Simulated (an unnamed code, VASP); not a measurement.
Two plane-wave programs on HfPb4O

```xyz
6
Lattice="0.0000 4.3700 4.3700 4.3700 0.0000 4.3700 4.3700 4.3700 0.0000" Properties=species:S:1:pos:R:3 pbc="T T T"
Hf    0.0000    0.0000    0.0000
Pb    3.2761    5.4639    3.2761
Pb    3.2761    3.2761    5.4639
Pb    5.4639    5.4639    5.4639
Pb    5.4639    3.2761    3.2761
O     2.1850    2.1850    2.1850
```

Change from the starting cell: species swapped into the TbHoAl4 type (F-43m, No. 216).

Alike in both runs: functional PBE; k mesh 8 × 8 × 8; occupations gaussian, width 0.1 eV; no spin polarisation.

The unnamed code relaxed the structure, and its values are those at the end. VASP's run is a single point on that final structure, the one shown.

|  | VASP | unnamed code |
| --- | --- | --- |
| version | VASP 6.6.1 | unnamed code |
| potentials or method | VASP PAW PBE potentials, release 64 (Hf_pv, Pb_d, O) | scalar-relativistic, plane waves, PAW |
| plane-wave cutoff (eV) | 520 | 420 |
| valence electrons in the cell | 72 | 88 |

```csv
,VASP,unnamed code,unnamed code less VASP
gap on the k mesh at the Fermi level (eV),none,none,-
pressure (GPa),-0.1,0.0,+0.12
```

A gap of «none» marks a metal or a gap that the smearing closes. VASP's potentials hold 72 valence electrons a cell and the unnamed code's 88, so a difference there can come from the potentials and not from the codes.

Neither program's run includes spin-orbit coupling.

Run times:

|  | unnamed code | VASP |
| --- | --- | --- |
| wall time | 188 s | not given |
| run on | 1 thread | 1 core |
| processor | Intel Xeon at 2.7 GHz | Intel Xeon 6975P-C (Granite Rapids) |
| launch command | `dft run input.yaml --threads 1 --pin off --max-ram 2560MiB --backend cpu --events-out ev --progress --plain --runs-dir out` | `mpirun -np 1 vasp_std > vasp.out` |

Each run was timed once on a shared host, so it is rough. The unnamed code's time covers its whole relaxation, of 5 steps. The unnamed code was a development build. These times show the scale of the cost.
